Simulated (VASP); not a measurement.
# In2Se3 in VASP: single point with PBE+D3(BJ)

Aim: the single point of In2Se3 with PBE+D3(BJ).

All numbers are computed with VASP 6.6.1; they aren't measurements. Logs are shortened: lines on timing, memory, paths and dates and some standing lists are left out, and cuts for length are marked.

**1. The cell of the first run**

The cell holds a slab with vacuum, 5 atoms: a = 4.088 Å, b = 4.088 Å, c = 28.350 Å, α = 90.00°, β = 90.00°, γ = 120.00°.

**2. Single point, PBE+D3(BJ)**

The input, INCAR:

```
PREC = Accurate ; ENCUT = 400
EDIFF = 1E-6 ; ISMEAR = 0
SIGMA = 0.04 ; LREAL = F
LASPH = T ; NELM = 120
ALGO = Normal ; ISIF = 2
LWAVE = F ; LCHARG = F
LDIPOL = T ; IDIPOL = 3
DIPOL = 0.5 0.5 0.618 ; GGA = PE
IVDW = 12 ; NBANDS = 30
GGA_COMPAT = F ; NELMDL = -8
```

The input, KPOINTS:

```
Automatic mesh
0
Gamma
  12 12 1
```

The input, POSCAR:

```
In2Se3
1.0
    4.0878380949      0.0000000000      0.0000000000
   -2.0439190475      3.5401716368      0.0000000000
    0.0000000000      0.0000000000     28.3500000000
Se In
3 2
Direct
    0.0000000000      0.0000000000      0.4971249493
    0.6666666667      0.3333333333      0.6298709154
    0.0000000000      0.0000000000      0.7348280243
    0.6666666667      0.3333333333      0.5407020461
    0.3333333333      0.6666666667      0.6884343120
```

Potentials or basis: VASP PAW PBE potentials, release 64 (Se, In_d).

Started as:

```
cat potpaw_PBE.64/Se/POTCAR potpaw_PBE.64/In_d/POTCAR > POTCAR
mpirun -np 1 vasp_std > vasp.out
```

OUTCAR:

```text
PREC = Accurate
   ENCUT = 400
   EDIFF = 1E-6
   ISMEAR = 0
   LREAL = F
   LASPH = T
   NELM = 120
   ISIF = 2
   GGA = PE
   IVDW = 12
   NELMDL = -8
 IVDW          = 12

 ion  position               nearest neighbor table
   1  0.000  0.000  0.497-   4 2.66   4 2.66   4 2.66
   2  0.667  0.333  0.630-   4 2.53   5 2.89   5 2.89   5 2.89
   3  0.000  0.000  0.735-   5 2.70   5 2.70   5 2.70
   4  0.667  0.333  0.541-   2 2.53   1 2.66   1 2.66   1 2.66
   5  0.333  0.667  0.688-   3 2.70   3 2.70   3 2.70   2 2.89   2 2.89   2 2.89

  LATTYP: Found a hexagonal cell.
 ALAT       =     4.0878380949
 C/A-ratio  =     6.9352061755

  Lattice vectors:

 A1 = (   4.0878380949,   0.0000000000,   0.0000000000)
 A2 = (  -2.0439190475,   3.5401716368,   0.0000000000)
 A3 = (   0.0000000000,   0.0000000000,  28.3500000000)

Analysis of symmetry for initial positions (statically):
=====================================================================
 Subroutine PRICEL returns:
 Original cell was already a primitive cell.

 Routine SETGRP: Setting up the symmetry group for a
 hexagonal supercell.

 Subroutine GETGRP returns: Found  6 space group operations
 (whereof  6 operations were pure point group operations)
 out of a pool of 24 trial point group operations.

The static configuration has the point symmetry C_3v.

Analysis of symmetry for dynamics (positions and initial velocities):
=====================================================================
 Subroutine PRICEL returns:
 Original cell was already a primitive cell.

 Routine SETGRP: Setting up the symmetry group for a
 hexagonal supercell.

 Subroutine GETGRP returns: Found  6 space group operations
 (whereof  6 operations were pure point group operations)
 out of a pool of 24 trial point group operations.

The dynamic configuration has the point symmetry C_3v.

 Subroutine INISYM returns: Found  6 space group operations
 (whereof  6 operations are pure point group operations),
 and found     1 'primitive' translations

----------------------------------------------------------------------------------------

                                     Primitive cell

  volume of cell :     410.2712

  direct lattice vectors                    reciprocal lattice vectors
     4.087838095  0.000000000  0.000000000     0.244628084  0.141236090  0.000000000
    -2.043919048  3.540171637  0.000000000     0.000000000  0.282472180  0.000000000
     0.000000000  0.000000000 28.350000000     0.000000000  0.000000000  0.035273369

  length of vectors
     4.087838095  4.087838095 28.350000000     0.282472180  0.282472180  0.035273369

  position of ions in fractional coordinates (direct lattice)
     0.000000000  0.000000000  0.497124949
     0.666666667  0.333333333  0.629870915
     0.000000000  0.000000000  0.734828024
     0.666666667  0.333333333  0.540702046
     0.333333333  0.666666667  0.688434312

  ion indices of the primitive-cell ions
   primitive index   ion index
                 1           1
                 2           2
                 3           3
                 4           4
                 5           5

----------------------------------------------------------------------------------------

 KPOINTS: Automatic mesh

Automatic generation of k-mesh.
 Grid dimensions read from file:
 generate k-points for:   12   12    1

 Generating k-lattice:

  Cartesian coordinates                     Fractional coordinates (reciprocal lattice)
     0.020385674  0.011769674  0.000000000     0.083333333  0.000000000  0.000000000
     0.000000000  0.023539348  0.000000000     0.000000000  0.083333333  0.000000000
     0.000000000  0.000000000  0.035273369     0.000000000  0.000000000  1.000000000

  Length of vectors
     0.023539348  0.023539348  0.035273369

  Shift w.r.t. Gamma in fractional coordinates (k-lattice)
     0.000000000  0.000000000  0.000000000

 Subroutine IBZKPT returns following result:
 ===========================================

 Found     19 irreducible k-points:

 Following reciprocal coordinates:
            Coordinates               Weight
  0.000000  0.000000  0.000000      1.000000
  0.083333  0.000000  0.000000      6.000000
  0.166667 -0.000000  0.000000      6.000000
  0.250000 -0.000000  0.000000      6.000000
  0.333333 -0.000000  0.000000      6.000000
  0.416667 -0.000000  0.000000      6.000000
[... 11 lines left out ...]
  0.333333  0.250000  0.000000     12.000000
  0.333333  0.333333  0.000000      2.000000
   k-points           NKPTS =     19   k-points in BZ     NKDIM =     19   number of bands    NBANDS=     30
   number of dos      NEDOS =    301   number of ions     NIONS =      5
   total plane-waves  NPLWV = 150528
   dimension x,y,z NGX =    28 NGY =   28 NGZ =  192
   dimension x,y,z NGXF=    56 NGYF=   56 NGZF=  384
   ions per type =               3   2
   NGX,Y,Z   is equivalent  to a cutoff of  11.39, 11.39, 11.26 a.u.
   NGXF,Y,Z  is equivalent  to a cutoff of  22.77, 22.77, 22.52 a.u.
 SYSTEM =  unknown system
   PREC   = accura    normal or accurate (medium, high low for compatibility)
   ISTART =      0    job   : 0-new  1-cont  2-samecut
   ICHARG =      2    charge: 1-file 2-atom 10-const
   ISPIN  =      1    spin polarized calculation?
   LNONCOLLINEAR =      F non collinear calculations
   LSORBIT =      F    spin-orbit coupling
   LASPH  =      T    aspherical Exc in radial PAW
   ENCUT  =  400.0 eV  29.40 Ry    5.42 a.u.   6.67  6.67 46.23*2*pi/ulx,y,z
   NELM   =    120;   NELMIN=  2; NELMDL= -8     # of ELM steps
   EDIFF  = 0.1E-05   stopping-criterion for ELM
   LREAL  =      F    real-space projection
   EDIFFG = 0.1E-04   stopping-criterion for IOM
   NSW    =      0    number of steps for IOM
   IBRION =     -1    ionic relax: 0-MD 1-quasi-New 2-CG
   NFREE  =      0    steps in history (QN), initial steepest desc. (CG)
   ISIF   =      2    stress and relaxation
   ISYM   =      2    0-nonsym 1-usesym 2-fastsym
   POTIM  = 0.5000    time-step for ionic-motion
   TEBEG  =    0.0;   TEEND  =   0.0 temperature during run
   PSTRESS=    0.0 pullay stress
   NELECT =      44.0000    total number of electrons
   NUPDOWN=      -1.0000    fix difference up-down
   EMIN   =  10.00;   EMAX   =-10.00  energy-range for DOS
   EFERMI =   0.00;   METHOD = LEGACY
   ISMEAR =     0;   SIGMA  =   0.04  broadening in eV -4-tet -1-fermi 0-gaus
   EFERMI_NEDOS =   21; number of points for ismear=-14 and -15
   IALGO  =     38    algorithm
   IMIX   =      4    mixing-type and parameters
     AMIX     =   0.40;   BMIX     =  1.00
     AMIX_MAG =   1.60;   BMIX_MAG =  1.00
  volume/ion in A,a.u.               =      82.05       553.73
  Fermi-wavevector in a.u.,A,eV,Ry     =   0.777801  1.469831  8.231184  0.604975
  Thomas-Fermi vector in A             =   1.880565
   LORBIT       =      0    0 simple, 1 ext, 2 COOP (PROOUT), +10 PAW based schemes
   GGA     = PE    functional components
   LHFCALC =     F    Hartree Fock is set to
   AEXX    =    0.0000 exact exchange contribution
   IVDW    =    12    specifies the selected vdW correction
   LEPSILON=     F    determine dielectric tensor
   LRPA    =     F    only Hartree local field effects (RPA)
 non-spin polarized calculation
 Gauss-broadening in eV      SIGMA  =   0.04
  energy-cutoff  :      400.00
  volume of cell :      410.27
 maximum number of plane-waves:      7569
 NGX is ok and might be reduce to    28
   NGX = 13   NGY = 13   NGZ = 93

 dipolmoment           0.000000      0.000000     -0.000000 electrons x Angstroem

 number of electron      44.0000006 magnetization

 dipolmoment           0.000000      0.000000      0.096455 electrons x Angstroem

 Free energy of the ion-electron system (eV)
  ---------------------------------------------------
  ext. energy  EPLUGINS =         0.00000000
  ---------------------------------------------------
  free energy    TOTEN  =       -18.16510278 eV

  energy without entropy =      -18.16510278  energy(sigma->0) =      -18.16510278

 E-fermi :  -2.4576     XC(G=0):  -3.4532

 val. band max:       -2.6289183492   @ k =   0.1667  -0.0000   0.0000
 cond. band min:      -1.8365937258   @ k =   0.0000   0.0000   0.0000
 fundamental gap:      0.7923246233
 Fermi energy:        -2.4575535554

 k-point     1 :       0.0000    0.0000    0.0000
  band No.  band energies     occupation
      1     -17.3474      2.00000
      2     -17.2059      2.00000
      3     -17.2059      2.00000
      4     -17.0967      2.00000
      5     -17.0967      2.00000
      6     -16.3740      2.00000
[... 22 lines left out ...]
     29       2.4940      0.00000
     30       3.0644      0.00000

 k-point     2 :       0.0833    0.0000    0.0000
  band No.  band energies     occupation
      1     -17.3491      2.00000
      2     -17.2229      2.00000
      3     -17.2021      2.00000
      4     -17.1012      2.00000
      5     -17.0966      2.00000
      6     -16.4011      2.00000
[... 22 lines left out ...]
     29       2.4401      0.00000
     30       3.0206      0.00000

 k-point     3 :       0.1667   -0.0000    0.0000
  band No.  band energies     occupation
      1     -17.3616      2.00000
      2     -17.2582      2.00000
      3     -17.1922      2.00000
      4     -17.1095      2.00000
      5     -17.0958      2.00000
      6     -16.4608      2.00000
[... 22 lines left out ...]
     29       2.6315      0.00000
     30       3.2497      0.00000

 k-point     4 :       0.2500   -0.0000    0.0000
  band No.  band energies     occupation
      1     -17.3981      2.00000
      2     -17.2779      2.00000
      3     -17.1799      2.00000
      4     -17.1170      2.00000
      5     -17.0933      2.00000
      6     -16.5329      2.00000
[... 451 lines left out ...]
     29       4.1525      0.00000
     30       4.2203      0.00000

 k-point    18 :       0.3333    0.2500    0.0000
  band No.  band energies     occupation
      1     -17.4908      2.00000
      2     -17.2769      2.00000
      3     -17.1718      2.00000
      4     -17.1146      2.00000
      5     -17.0963      2.00000
      6     -16.5978      2.00000
[... 22 lines left out ...]
     29       4.2606      0.00000
     30       4.5366      0.00000

 k-point    19 :       0.3333    0.3333    0.0000
  band No.  band energies     occupation
      1     -17.4941      2.00000
      2     -17.2763      2.00000
      3     -17.1731      2.00000
      4     -17.1079      2.00000
      5     -17.1029      2.00000
      6     -16.5830      2.00000
[... 22 lines left out ...]
     29       4.6952      0.00000
     30       4.7342      0.00000

------------------------ aborting loop because EDIFF is reached ----------------------------------------

 vacuum level on the upper side and lower side of the slab       (xc-potential included)         0.514        -0.602

 Edisp (eV)   -1.24098

 E8    (eV) :    -0.5799

  FORCE on cell =-STRESS in cart. coord.  units (eV):
  Direction    XX          YY          ZZ          XY          YZ          ZX
  --------------------------------------------------------------------------------------
  -------------------------------------------------------------------------------------
  Total      -0.82391    -0.82391     0.05720     0.00000     0.00000     0.00000
  in kB      -3.21750    -3.21750     0.22337     0.00000     0.00000     0.00000
  external pressure =       -2.07 kB  Pullay stress =        0.00 kB

 VOLUME and BASIS-vectors are now :
 -----------------------------------------------------------------------------
  energy-cutoff  :      400.00
  volume of cell :      410.27
      direct lattice vectors                 reciprocal lattice vectors
     4.087838095  0.000000000  0.000000000     0.244628084  0.141236090  0.000000000
    -2.043919048  3.540171637  0.000000000     0.000000000  0.282472180  0.000000000
     0.000000000  0.000000000 28.350000000     0.000000000  0.000000000  0.035273369

 POSITION                                       TOTAL-FORCE (eV/Angst)
 -----------------------------------------------------------------------------------
      0.00000      0.00000     14.09349        -0.000000      0.000000     -0.040385
      2.04392      1.18006     17.85684        -0.000000      0.000000      0.001981
      0.00000      0.00000     20.83237        -0.000000      0.000000      0.006536
      2.04392      1.18006     15.32890        -0.000000     -0.000000      0.025027
     -0.00000      2.36011     19.51711         0.000000     -0.000000      0.006841
 -----------------------------------------------------------------------------------
    total drift:                               -0.000000     -0.000000      0.000102

  FREE ENERGIE OF THE ION-ELECTRON SYSTEM (eV)
  ---------------------------------------------------
  free  energy   TOTEN  =       -19.4060814823 eV

  energy  without entropy=      -19.4060814822  energy(sigma->0) =      -19.40608148

 vacuum level on the upper side and lower side of the slab         3.643         2.451
```

Run time: 5.7 min. Hardware: 1 thread of Intel Xeon (Emerald Rapids), shared host; peak memory 0.47 GiB.

Results:

| Property | Result |
| --- | --- |
| Free energy | -19.4061 eV |
| Largest force | 0.040 eV/Å |
| Band gap on the k mesh | 0.79 eV (least direct gap 0.89 eV) |
| Dispersion energy per atom | -0.248 eV |

Forces on the atoms (eV/Å):
```
Se   0.000  0.000 -0.040
Se   0.000  0.000  0.002
Se   0.000  0.000  0.007
In   0.000  0.000  0.025
In   0.000  0.000  0.007
```

Levels at points of the mesh, in eV from the valence-band top:
| k point | band 18 | band 19 | band 20 | band 21 | band 22 | band 23 | band 24 | band 25 | band 26 | band 27 |
| --- | --- | --- | --- | --- | --- | --- | --- | --- | --- | --- |
| (0.00, 0.00, 0.00) | -0.95 | -0.39 | -0.39 | -0.10 | -0.10 | 0.79 | 1.95 | 3.57 | 4.73 | 4.79 |
| (0.50, 0.00, 0.00) | -2.38 | -1.87 | -1.71 | -0.63 | -0.15 | 1.57 | 1.94 | 2.96 | 4.68 | 5.52 |

Caveat: semilocal functionals underestimate gaps, and a narrow one can read as zero; spin-orbit coupling is left out, which moves the levels of the heavy elements.
